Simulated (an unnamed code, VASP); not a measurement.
## PbF2: VASP beside the unnamed code

```
CELL_PARAMETERS angstrom
0.00000 2.96366 2.96366
2.96366 0.00000 2.96366
2.96366 2.96366 0.00000
ATOMIC_POSITIONS crystal
Pb 0.00000 0.00000 0.00000
F 0.25000 0.25000 0.25000
F 0.75000 0.75000 0.75000
```

Alike in both runs: task relaxation of cell and atoms; functional PBEsol; k mesh 12 × 12 × 12; occupations fermi-dirac, width 0.05 eV; no spin polarisation.

|  | VASP | unnamed code |
| --- | --- | --- |
| version | VASP 6.6.1 | unnamed code |
| potentials or method | VASP PAW PBE potentials, release 64 (Pb_d, F) | PAW with the unnamed code's default frozen-core files, scalar-relativistic |
| plane-wave cutoff (eV) | 600 | 420 |
| valence electrons in the cell | 28 | 28 |

VASP gave:

| Property | Result |
| --- | --- |
| relaxed volume (Å³/atom) | 17.05 |
| relaxed length of the cell vector where the two differ most in proportion (Å) | 4.167 |

Problem. Estimate the unnamed code's values.

Solution. Relaxed volume (Å³/atom): 17.10; relaxed length of the cell vector where the two differ most in proportion (Å): 4.171.

VASP's potentials were made for PBE, not for PBEsol.

Spin-orbit coupling is off throughout.

Time and hardware:

- unnamed code: 21 s of wall time on 1 thread of an Intel Xeon Platinum 8488C (Sapphire Rapids), started by `dft run input.yaml --threads 1 --pin off --max-ram 3072MiB --backend cpu --events-out ev --progress --plain --runs-dir out`.

Each run was timed once on a shared host, so it is rough. The unnamed code's time covers its whole relaxation, of 6 steps. The unnamed code was a development build.
